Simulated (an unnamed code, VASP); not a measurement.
## TiN in VASP and in the unnamed code

The input INCAR:

```
ALGO = Normal ; EDIFF = 1E-7
EDIFFG = -0.005 ; ENCUT = 600
GGA = PS ; IBRION = 2
ISIF = 3 ; ISMEAR = 0
LASPH = True ; LCHARG = False
LREAL = False ; LWAVE = False
NELM = 60 ; NSW = 100
PREC = Accurate ; SIGMA = 0.1
```

Contents of KPOINTS:

```
k-points
0
Gamma
  18 18 18
```

Contents of POSCAR:

```
TiN
1.0
    0.0000000000      2.1206234509      2.1206234509
    2.1206234509      0.0000000000      2.1206234509
    2.1206234509      2.1206234509      0.0000000000
Ti N
1 1
Direct
    0.0000000000      0.0000000000      0.0000000000
    0.5000000000      0.5000000000      0.5000000000
```

Input for the unnamed code:

```yaml
crystal:
  lattice:
    - [0.0, 2.1206234509, 2.1206234509]
    - [2.1206234509, 0.0, 2.1206234509]
    - [2.1206234509, 2.1206234509, 0.0]
  atoms:
    - { symbol: Ti, position: [0.0, 0.0, 0.0] }
    - { symbol: "N", position: [0.5, 0.5, 0.5] }
basis:
  ecutwfc: 420
kpoints:
  mp_grid: { grid: [18, 18, 18] }
hamiltonian:
  xc: pbesol
scf:
  occupations: { method: gaussian, width: 0.1 }
output:
  forces: true
  stress: true
  eigenvalues: true
relax:
  adjacent_minimum: "off"
  f_tol: 0.005
  max_steps: 80
  cell: { stress_tol: 0.05 }
```

Alike in both runs: task relaxation of cell and atoms; functional PBEsol; k mesh 18 × 18 × 18; occupations gaussian, width 0.1 eV; no spin polarisation.

|  | VASP | unnamed code |
| --- | --- | --- |
| version | VASP 6.6.1 | unnamed code |
| potentials or method | VASP PAW PBE potentials, release 64 (Ti_sv, N), cutoff 600 eV | scalar-relativistic, plane waves, PAW |
| valence electrons in the cell | 17 | 17 |

The unnamed code gave:

| Item | Value |
| --- | --- |
| gap on the k mesh at the Fermi level, each at its own relaxed structure (eV) | none |
| relaxed volume (Å³/atom) | 9.29 |
| relaxed cell length with the largest relative difference (Å) | 2.973 |

Estimate VASP's values.

gap on the k mesh at the Fermi level, each at its own relaxed structure (eV): none; relaxed volume (Å³/atom): 9.30; relaxed cell length with the largest relative difference (Å): 2.974.

VASP's potentials were made for PBE, not for PBEsol. A gap of «none» marks a metal or a gap that the smearing closes.

Cost of the runs:

- unnamed code: 11 s of wall time on 1 thread of an Intel Xeon 6975P-C (Granite Rapids), started by `dft run input.yaml --threads 1 --pin off --max-ram 2560MiB --backend cpu --events-out ev --progress --plain --runs-dir out`.

Each run was timed once on a shared host, so it is rough. The unnamed code's time covers its whole relaxation, of 7 steps. The unnamed code was a development build.
